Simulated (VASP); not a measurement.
A run of VASP 6.6.1:

The input POSCAR:

```
WS2
1.0
    3.2121141405      0.0000000000      0.0000000000
   -1.6060570703      2.7542301441      0.0000000000
    0.0000000000      0.0000000000     30.8325707176
W S
1 2
Direct
    0.3330028690      0.6660057380      0.2918991116
    0.6668318988      0.3336637977      0.3423004083
    0.6668318988      0.3336637977      0.2414978149
```

File INCAR.step1:

```
  PREC = Accurate
  ENCUT = 520
  ISMEAR = 0
  SIGMA = 0.01
  LREAL = F
  LASPH = T
  NELM = 100
  LDIPOL = T
  IDIPOL = 3
  DIPOL = 0.5 0.5 0.292
  NBANDS = 20
  GGA = PE
  ALGO = Normal
  EDIFF = 1E-4
  LWAVE = T
  LCHARG = F
```

INCAR.step2

```
  PREC = Accurate
  ENCUT = 520
  EDIFF = 1E-6
  ISMEAR = 0
  SIGMA = 0.01
  LREAL = F
  LASPH = T
  NELM = 100
  ALGO = Normal
  ISIF = 2
  LWAVE = F
  LCHARG = F
  LDIPOL = T
  IDIPOL = 3
  DIPOL = 0.5 0.5 0.292
  METAGGA = R2SCAN
  LMIXTAU = T
  NBANDS = 20
  ISTART = 1
```

The input KPOINTS:

```
regular mesh
0
Gamma
  12 12 1
```

Potentials or basis: VASP PAW PBE potentials, release 64 (W_sv, S).

The run is started by

```bash
$ cat potpaw_PBE.64/W_sv/POTCAR potpaw_PBE.64/S/POTCAR > POTCAR
$ cp INCAR.step1 INCAR
$ mpirun -np 1 vasp_std > vasp.out
$ cp INCAR.step2 INCAR
$ mpirun -np 1 vasp_std > vasp.out
```

Hardware: 1 thread of Intel(R) Xeon(R) 6975P-C (Granite Rapids), with other jobs on the host.

Q: How long does it take, and how much memory?

A: Wall time 11 min on 1 thread of Intel(R) Xeon(R) 6975P-C (Granite Rapids) (shared host), peak memory 0.53 GiB. Counts: k points 43.
